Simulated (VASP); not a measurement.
PtSe2: single point with LDA

System: PtSe2, a sheet with vacuum.

```
Se Pt
1.0
     3.67275    0.00000    0.00000
    -1.83638    3.18070    0.00000
     0.00000    0.00000   29.04000
Se Pt
2 1
Direct
  0.33333 0.66667 0.24170
  0.66667 0.33333 0.33061
  0.00000 0.00000 0.28616
```

| Item | Value |
| --- | --- |
| Program | VASP 6.6.1 |
| Task | single point |
| Functional | LDA |
| Potentials or basis | VASP PAW LDA potentials, release 64 (Se, Pt) |
| Cutoff | 400 eV |
| k mesh | 12 × 12 × 1 |
| Occupations | gaussian, width 0.03 eV |
| Spin | no spin polarisation |

* Largest force: 0.053 eV/Å
* Band gap on the k mesh: 1.37 eV (least direct gap 1.63 eV)

Forces in eV/Å, atoms in the order of the input:
```
Se   0.000  0.000 -0.053
Se   0.000  0.000  0.053
Pt   0.000  0.000  0.000
```

Levels at points of the mesh, in eV from the valence-band top:
```tsv
k point	band 7	band 8	band 9	band 10	band 11	band 12	band 13	band 14	band 15	band 16
(0.00, 0.00, 0.00)	-3.05	-1.26	-0.71	0.00	0.00	3.13	3.13	4.61	5.24	5.67
(0.50, 0.00, 0.00)	-2.46	-2.43	-2.05	-1.93	-1.49	2.52	2.85	4.70	6.06	7.60
```

It took 100 s on 1 thread of Intel(R) Xeon(R) Processor (Emerald Rapids), with other jobs on the host, peak memory 0.29 GiB.

Caveat: spin-orbit coupling is left out, which moves the levels of the heavy elements.
